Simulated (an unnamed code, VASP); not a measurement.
## SrTiO3: VASP beside the unnamed code

POSCAR

```
SrTiO3
1.0
    3.9778368123      0.0000000000      0.0000000000
    0.0000000000      3.9778368123      0.0000000000
    0.0000000000      0.0000000000      3.9113039622
Sr Ti O
1 1 3
Direct
    0.0000000000      0.0000000000      0.0000000000
    0.5000000000      0.5000000000      0.5000000000
    0.5000000000      0.5000000000      0.0000000000
    0.5000000000      0.0000000000      0.5000000000
    0.0000000000      0.5000000000      0.5000000000
```

Contents of INCAR.step1:

```
PREC = Accurate
ENCUT = 660
ISMEAR = 0
SIGMA = 0.02
LREAL = False
LASPH = True
NELM = 120
NBANDS = 28
GGA = PE
ALGO = Normal
EDIFF = 1E-5
LWAVE = True
LCHARG = False
GGA_COMPAT = False
```

Contents of INCAR.step2:

```
PREC = Accurate
ENCUT = 660
EDIFF = 1E-6
ISMEAR = 0
SIGMA = 0.02
LREAL = False
LASPH = True
NELM = 120
ALGO = Normal
ISIF = 2
LWAVE = False
LCHARG = False
METAGGA = R2SCAN
LMIXTAU = True
NBANDS = 28
ISTART = 1
GGA_COMPAT = False
```

Contents of KPOINTS:

```
regular mesh
0
Gamma
  8 8 8
```

Input for the unnamed code:

```yaml
crystal:
  lattice:
    - [3.9778368123, 0.0, 0.0]
    - [0.0, 3.9778368123, 0.0]
    - [0.0, 0.0, 3.9113039622]
  atoms:
    - { symbol: Sr, position: [0.0, 0.0, 0.0] }
    - { symbol: Ti, position: [0.5, 0.5, 0.5] }
    - { symbol: O, position: [0.5, 0.5, 0.0] }
    - { symbol: O, position: [0.5, 0.0, 0.5] }
    - { symbol: O, position: [0.0, 0.5, 0.5] }
basis:
  ecutwfc: 500
kpoints:
  mp_grid: { grid: [8, 8, 8] }
  band_path:
    path:
      - [[0.0, 0.0, 0.0], [0.0, 0.5, 0.0], [0.5, 0.5, 0.0], [0.0, 0.0, 0.0], [0.0, 0.0, 0.5], [0.0, 0.5, 0.5], [0.5, 0.5, 0.5], [0.0, 0.0, 0.5]]
      - [[0.0, 0.5, 0.0], [0.0, 0.5, 0.5]]
      - [[0.5, 0.5, 0.0], [0.5, 0.5, 0.5]]
    npoints: 10
hamiltonian:
  xc: r2scan
  pseudopotentials: { kind: paw }
scf:
  occupations: { method: gaussian, width: 0.02 }
  n_extra_bands: 8
output:
  forces: true
  stress: true
  eigenvalues: true
```

Alike in both runs: task single point; functional r2SCAN; k mesh 8 × 8 × 8; occupations gaussian, width 0.02 eV; no spin polarisation.

|  | VASP | unnamed code |
| --- | --- | --- |
| version | VASP 6.6.1 | unnamed code |
| potentials or method | VASP PAW PBE potentials, release 64 (Sr_sv, Ti_sv, O) | scalar-relativistic, plane waves, PAW |
| plane-wave cutoff (eV) | 660 | 500 |
| valence electrons in the cell | 40 | 40 |

```tsv
	VASP	unnamed code	unnamed code less VASP
gap on the k mesh at the Fermi level (eV)	2.16	2.15	-0.014
least direct gap on the mesh (eV)	2.57	2.54	-0.029
pressure (GPa)	-5.8	-6.4	-0.60
traceless stress, the component that is largest in VASP (GPa)	2.43	2.38	-0.046
```

VASP's potentials were made for PBE, not for r2SCAN.

Time and hardware:

|  | VASP | unnamed code |
| --- | --- | --- |
| wall time | not given | 2.4 s |
| run on | 1 core | 4 threads |
| processor | virtual AMD Turin | AMD EPYC 9R45 (Zen 5) |
| launch command | `mpirun -np 1 vasp_std > vasp.out` | `dft run input.yaml --threads 4 --pin off --max-ram 10240MiB --backend cpu --events-out ev --progress --plain --runs-dir out` |

Each run was timed once on a shared host, so it is rough. A time includes anything else that the run computed. The unnamed code was a development build. These times show the scale of the cost.
